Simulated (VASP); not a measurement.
# TiC (Fm-3m) in VASP: further runs

Runs on TiC. Level: PBE+D3(BJ). Tasks: single point, relaxation of cell and atoms.

Program: VASP 6.6.1. These are calculated values, not measurements. Logs are shortened: lines on timing, memory, paths and dates and some standing lists are left out, and cuts for length are marked.

## Step 1: The cell of the first run

Symmetry: Fm-3m, No. 225, cubic system. The conventional cell has a = 4.291 Å, b = 4.291 Å, c = 4.291 Å, α = 90.00°, β = 90.00°, γ = 90.00°. Ti (site symmetry m-3m) has 6 C at 2.15 Å within 2.8 Å. Within 2.8 Å of C (site symmetry m-3m) lie 6 Ti at 2.15 Å.

## Step 2: Single point, PBE+D3(BJ)

INCAR

```
SYSTEM = TiC
ALGO     = Normal         ! electronic algorithm
EDIFF    = 1E-6           ! SCF threshold, eV
ENCUT    = 600            ! plane-wave cutoff, eV
GGA      = PE             ! functional
GGA_COMPAT= .False.      
ISIF     = 2              ! what is computed and relaxed
ISMEAR   = 0              ! smearing method
IVDW     = 12             ! dispersion correction
LASPH    = .True.         ! aspherical terms in the spheres
LCHARG   = .False.        ! write CHGCAR
LREAL    = .False.        ! projectors in reciprocal space
LWAVE    = .False.        ! write WAVECAR
NBANDS   = 15             ! bands
NELM     = 120            ! most SCF steps
PREC     = Accurate       ! precision mode
SIGMA    = 0.1            ! smearing width, eV
```

KPOINTS

```
k-points
0
Gamma
  16 16 16
  0 0 0
```

POSCAR

```
TiC
1.0
    0.0000000000      2.1453397479      2.1453397479
    2.1453397479      0.0000000000      2.1453397479
    2.1453397479      2.1453397479      0.0000000000
Ti C
1 1
Direct
    0.0000000000      0.0000000000      0.0000000000
    0.5000000000      0.5000000000      0.5000000000
```

Potentials or basis: VASP PAW PBE potentials, release 64 (Ti_sv, C).

The run is started by

```sh
> cat potpaw_PBE.64/Ti_sv/POTCAR potpaw_PBE.64/C/POTCAR > POTCAR
> mpirun -np 1 vasp_std > vasp.out
```

OUTCAR:

```text
SYSTEM = TiC
   EDIFF = 1E-6
   ENCUT = 600
   GGA = PE
   ISIF = 2
   ISMEAR = 0
   IVDW = 12
   LASPH = .True.
   LREAL = .False.
   NELM = 120
   PREC = Accurate
 IVDW          = 12

 ion  position               nearest neighbor table
   1  0.000  0.000  0.000-   2 2.15   2 2.15   2 2.15   2 2.15   2 2.15   2 2.15
   2  0.500  0.500  0.500-   1 2.15   1 2.15   1 2.15   1 2.15   1 2.15   1 2.15

  LATTYP: Found a face centered cubic cell.
 ALAT       =     4.2906794958

  Lattice vectors:

 A1 = (   0.0000000000,   2.1453397479,   2.1453397479)
 A2 = (   2.1453397479,   0.0000000000,   2.1453397479)
 A3 = (   2.1453397479,   2.1453397479,   0.0000000000)

Analysis of symmetry for initial positions (statically):
=====================================================================
 Subroutine PRICEL returns:
 Original cell was already a primitive cell.

 Routine SETGRP: Setting up the symmetry group for a
 face centered cubic supercell.

 Subroutine GETGRP returns: Found 48 space group operations
 (whereof 48 operations were pure point group operations)
 out of a pool of 48 trial point group operations.

The static configuration has the point symmetry O_h .

Analysis of symmetry for dynamics (positions and initial velocities):
=====================================================================
 Subroutine PRICEL returns:
 Original cell was already a primitive cell.

 Routine SETGRP: Setting up the symmetry group for a
 face centered cubic supercell.

 Subroutine GETGRP returns: Found 48 space group operations
 (whereof 48 operations were pure point group operations)
 out of a pool of 48 trial point group operations.

The dynamic configuration has the point symmetry O_h .

 Subroutine INISYM returns: Found 48 space group operations
 (whereof 48 operations are pure point group operations),
 and found     1 'primitive' translations

----------------------------------------------------------------------------------------

                                     Primitive cell

  volume of cell :      19.7478

  direct lattice vectors                    reciprocal lattice vectors
     0.000000000  2.145339748  2.145339748    -0.233063318  0.233063318  0.233063318
     2.145339748  0.000000000  2.145339748     0.233063318 -0.233063318  0.233063318
     2.145339748  2.145339748  0.000000000     0.233063318  0.233063318 -0.233063318

  length of vectors
     3.033968567  3.033968567  3.033968567     0.403677508  0.403677508  0.403677508

  position of ions in fractional coordinates (direct lattice)
     0.000000000  0.000000000  0.000000000
     0.500000000  0.500000000  0.500000000

  ion indices of the primitive-cell ions
   primitive index   ion index
                 1           1
                 2           2

----------------------------------------------------------------------------------------

 KPOINTS: k-points

Automatic generation of k-mesh.
 Grid dimensions read from file:
 generate k-points for:   16   16   16

 Generating k-lattice:

  Cartesian coordinates                     Fractional coordinates (reciprocal lattice)
    -0.014566457  0.014566457  0.014566457     0.062500000  0.000000000  0.000000000
     0.014566457 -0.014566457  0.014566457     0.000000000  0.062500000  0.000000000
     0.014566457  0.014566457 -0.014566457     0.000000000  0.000000000  0.062500000

  Length of vectors
     0.025229844  0.025229844  0.025229844

  Shift w.r.t. Gamma in fractional coordinates (k-lattice)
     0.000000000  0.000000000  0.000000000

 Subroutine IBZKPT returns following result:
 ===========================================

 Found    145 irreducible k-points:

 Following reciprocal coordinates:
            Coordinates               Weight
  0.000000  0.000000  0.000000      1.000000
  0.062500  0.000000  0.000000      8.000000
  0.125000  0.000000  0.000000      8.000000
  0.187500  0.000000  0.000000      8.000000
  0.250000  0.000000  0.000000      8.000000
  0.312500  0.000000  0.000000      8.000000
[... 16 lines left out ...]
 -0.125000  0.062500  0.000000     24.000000
 -0.062500  0.062500  0.000000     12.000000
 [... further k-points ...]
   k-points           NKPTS =    145   k-points in BZ     NKDIM =    145   number of bands    NBANDS=     15
   number of dos      NEDOS =    301   number of ions     NIONS =      2
   total plane-waves  NPLWV =  13824
   dimension x,y,z NGX =    24 NGY =   24 NGZ =   24
   dimension x,y,z NGXF=    48 NGYF=   48 NGZF=   48
   ions per type =               1   1
   NGX,Y,Z   is equivalent  to a cutoff of  13.15, 13.15, 13.15 a.u.
   NGXF,Y,Z  is equivalent  to a cutoff of  26.30, 26.30, 26.30 a.u.
 SYSTEM =  TiC
   PREC   = accura    normal or accurate (medium, high low for compatibility)
   ISTART =      0    job   : 0-new  1-cont  2-samecut
   ICHARG =      2    charge: 1-file 2-atom 10-const
   ISPIN  =      1    spin polarized calculation?
   LNONCOLLINEAR =      F non collinear calculations
   LSORBIT =      F    spin-orbit coupling
   LASPH  =      T    aspherical Exc in radial PAW
   ENCUT  =  600.0 eV  44.10 Ry    6.64 a.u.   6.06  6.06  6.06*2*pi/ulx,y,z
   NELM   =    120;   NELMIN=  2; NELMDL= -5     # of ELM steps
   EDIFF  = 0.1E-05   stopping-criterion for ELM
   LREAL  =      F    real-space projection
   EDIFFG = 0.1E-04   stopping-criterion for IOM
   NSW    =      0    number of steps for IOM
   IBRION =     -1    ionic relax: 0-MD 1-quasi-New 2-CG
   NFREE  =      0    steps in history (QN), initial steepest desc. (CG)
   ISIF   =      2    stress and relaxation
   ISYM   =      2    0-nonsym 1-usesym 2-fastsym
   POTIM  = 0.5000    time-step for ionic-motion
   TEBEG  =    0.0;   TEEND  =   0.0 temperature during run
   PSTRESS=    0.0 pullay stress
   NELECT =      16.0000    total number of electrons
   NUPDOWN=      -1.0000    fix difference up-down
   EMIN   =  10.00;   EMAX   =-10.00  energy-range for DOS
   EFERMI =   0.00;   METHOD = LEGACY
   ISMEAR =     0;   SIGMA  =   0.10  broadening in eV -4-tet -1-fermi 0-gaus
   EFERMI_NEDOS =   21; number of points for ismear=-14 and -15
   IALGO  =     38    algorithm
   IMIX   =      4    mixing-type and parameters
     AMIX     =   0.40;   BMIX     =  1.00
     AMIX_MAG =   1.60;   BMIX_MAG =  1.00
  volume/ion in A,a.u.               =       9.87        66.63
  Fermi-wavevector in a.u.,A,eV,Ry     =   1.526191  2.884082 31.691472  2.329257
  Thomas-Fermi vector in A             =   2.634258
   LORBIT       =      0    0 simple, 1 ext, 2 COOP (PROOUT), +10 PAW based schemes
   GGA     = PE    functional components
   LHFCALC =     F    Hartree Fock is set to
   AEXX    =    0.0000 exact exchange contribution
   IVDW    =    12    specifies the selected vdW correction
   LEPSILON=     F    determine dielectric tensor
   LRPA    =     F    only Hartree local field effects (RPA)
 non-spin polarized calculation
 Gauss-broadening in eV      SIGMA  =   0.10
  energy-cutoff  :      600.00
  volume of cell :       19.75
 maximum number of plane-waves:       684
   NGX = 13   NGY = 13   NGZ = 13

 number of electron      16.0000003 magnetization

 Free energy of the ion-electron system (eV)
  ---------------------------------------------------
  ext. energy  EPLUGINS =         0.00000000
  ---------------------------------------------------
  free energy    TOTEN  =       -18.69495587 eV

  energy without entropy =      -18.69298223  energy(sigma->0) =      -18.69396905

 E-fermi :   9.7431     XC(G=0): -12.8453

 val. band max:        9.7388480688   @ k =   0.1250   0.1250   0.0000
 cond. band min:       9.7472149301   @ k =   0.1250   0.0625   0.0000
 fundamental gap:      0.0083668613
 Fermi energy:         9.7430714417

 k-point     1 :       0.0000    0.0000    0.0000
  band No.  band energies     occupation
      1     -46.7573      2.00000
      2     -22.7662      2.00000
      3     -22.7662      2.00000
      4     -22.7662      2.00000
      5      -2.7805      2.00000
      6      10.4529      0.00000
      7      10.4529      0.00000
      8      10.4529      0.00000
      9      11.4620      0.00000
     10      11.4620      0.00000
     11      11.4620      0.00000
     12      11.5231      0.00000
     13      11.5231      0.00000
     14      20.6533      0.00000
     15      23.8948      0.00000

 k-point     2 :       0.0625    0.0000    0.0000
  band No.  band energies     occupation
      1     -46.7541      2.00000
      2     -22.7880      2.00000
      3     -22.7682      2.00000
      4     -22.7682      2.00000
      5      -2.6889      2.00000
      6       9.9954      0.00036
      7      10.2398      0.00000
      8      10.2398      0.00000
      9      10.8021      0.00000
     10      10.8021      0.00000
     11      11.7146      0.00000
     12      12.5307      0.00000
     13      12.5307      0.00000
     14      20.8115      0.00000
     15      23.9450      0.00000

 k-point     3 :       0.1250    0.0000    0.0000
  band No.  band energies     occupation
      1     -46.7452      2.00000
      2     -22.8498      2.00000
      3     -22.7739      2.00000
      4     -22.7739      2.00000
      5      -2.4197      2.00000
      6       9.0988      2.00000
      7       9.4498      1.99997
      8       9.4498      1.99997
      9      10.8864      0.00000
     10      10.8864      0.00000
     11      12.0621      0.00000
     12      13.6276      0.00000
     13      13.6276      0.00000
     14      21.1919      0.00000
     15      24.0050      0.00000
[... 343 lines left out ...]
 k-point    23 :      -0.1250    0.0625    0.0000
  band No.  band energies     occupation
      1     -46.7387      2.00000
      2     -22.8857      2.00000
      3     -22.7942      2.00000
      4     -22.7709      2.00000
      5      -2.2193      2.00000
      6       8.6014      2.00000
      7       8.9227      2.00000
      8       9.1378      2.00000
      9      10.7725      0.00000
     10      11.3454      0.00000
     11      12.3805      0.00000
     12      13.4792      0.00000
     13      14.6261      0.00000
     14      21.4464      0.00000
     15      24.0099      0.00000

 k-point    24 :      -0.0625    0.0625    0.0000
  band No.  band energies     occupation
      1     -46.7491      2.00000
      2     -22.8181      2.00000
      3     -22.7805      2.00000
      4     -22.7674      2.00000
      5      -2.5390      2.00000
      6       9.5217      1.99826
      7       9.7107      1.35273
      8       9.7114      1.34551
      9      10.5680      0.00000
     10      11.1701      0.00000
     11      12.0723      0.00000
     12      12.6656      0.00000
     13      13.5480      0.00000
     14      21.0541      0.00000
     15      24.0002      0.00000

 [... further k-points ...]

------------------------ aborting loop because EDIFF is reached ----------------------------------------

 Edisp (eV)   -0.91748

 E8    (eV) :    -0.3942

  FORCE on cell =-STRESS in cart. coord.  units (eV):
  Direction    XX          YY          ZZ          XY          YZ          ZX
  --------------------------------------------------------------------------------------
  -------------------------------------------------------------------------------------
  Total       0.02279     0.02279     0.02279     0.00000     0.00000    -0.00000
  in kB       1.84881     1.84881     1.84881     0.00000     0.00000    -0.00000
  external pressure =        1.85 kB  Pullay stress =        0.00 kB

 VOLUME and BASIS-vectors are now :
 -----------------------------------------------------------------------------
  energy-cutoff  :      600.00
  volume of cell :       19.75
      direct lattice vectors                 reciprocal lattice vectors
     0.000000000  2.145339748  2.145339748    -0.233063318  0.233063318  0.233063318
     2.145339748  0.000000000  2.145339748     0.233063318 -0.233063318  0.233063318
     2.145339748  2.145339748  0.000000000     0.233063318  0.233063318 -0.233063318

 POSITION                                       TOTAL-FORCE (eV/Angst)
 -----------------------------------------------------------------------------------
      0.00000      0.00000      0.00000        -0.000000     -0.000000     -0.000000
      2.14534      2.14534      2.14534         0.000000      0.000000      0.000000
 -----------------------------------------------------------------------------------
    total drift:                                0.000000     -0.000000     -0.000000

  FREE ENERGIE OF THE ION-ELECTRON SYSTEM (eV)
  ---------------------------------------------------
  free  energy   TOTEN  =       -19.6124325730 eV

  energy  without entropy=      -19.6104589369  energy(sigma->0) =      -19.61144575
```

It took 27 s on 1 thread of Intel Xeon (Emerald Rapids), shared host; peak memory 0.19 GiB.

What came out:

```yaml
Free_energy: -19.6124 eV
Pressure: 0.2 GPa
Band_gap_on_the_k_mesh: zero (bands 8 and 9 overlap by 1.11 eV)
Dispersion_energy_per_atom: -0.459 eV
```

[end of part 1 of 2]
